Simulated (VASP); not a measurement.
The system is Na3In.

```xyz
4
Lattice="0.0000 3.8905 3.8905 3.8905 0.0000 3.8905 3.8905 3.8905 0.0000" Properties=species:S:1:pos:R:3 pbc="T T T"
Na    1.9452    1.9452    1.9452
Na    5.8357    5.8357    5.8357
Na    3.8905    3.8905    3.8905
In    0.0000    0.0000    0.0000
```

- Program: VASP 6.6.1
- Task: relaxation of cell and atoms
- Functional: LDA
- Potentials or basis: VASP PAW LDA potentials, release 64 (Na_pv, In_d)
- Cutoff: 500 eV
- k mesh: 5 × 5 × 5
- Occupations: fermi-dirac, width 0.05 eV
- Spin: no spin polarisation

At the start: pressure -1.3 GPa; volume 29.44 Å³/atom.

Where does the relaxation end?

Over 5 steps the energy falls by 12.0 meV/atom and the volume is 26.89 Å³/atom (-8.7 %); space group Fm-3m (No. 225, to 0.1 Å) before and after.

The path:
```tsv
step	energy change (eV)	largest force (eV/Å)	pressure (GPa)	volume (Å³)
1	0.0000	0.0000	-1.33	117.77
2	-0.0291	0.0000	-0.86	113.64
3	-0.0445	0.0000	-0.37	109.90
4	-0.0363	0.0000	0.84	102.67
5	-0.0478	0.0000	-0.05	107.56
```

Final structure:
```xyz
4
Lattice="0.0000 3.7746 3.7746 3.7746 0.0000 3.7746 3.7746 3.7746 0.0000" Properties=species:S:1:pos:R:3 pbc="T T T"
Na    1.8873    1.8873    1.8873
Na    5.6619    5.6619    5.6619
Na    3.7746    3.7746    3.7746
In    0.0000    0.0000    0.0000
```

Time and hardware: the LDA cell relaxation behind this (4 atoms in its input) took 82 s of wall time on one MPI rank of Intel Xeon 8481C. Command: `mpirun -np 1 vasp_std > vasp.out`. The host was shared with other jobs.
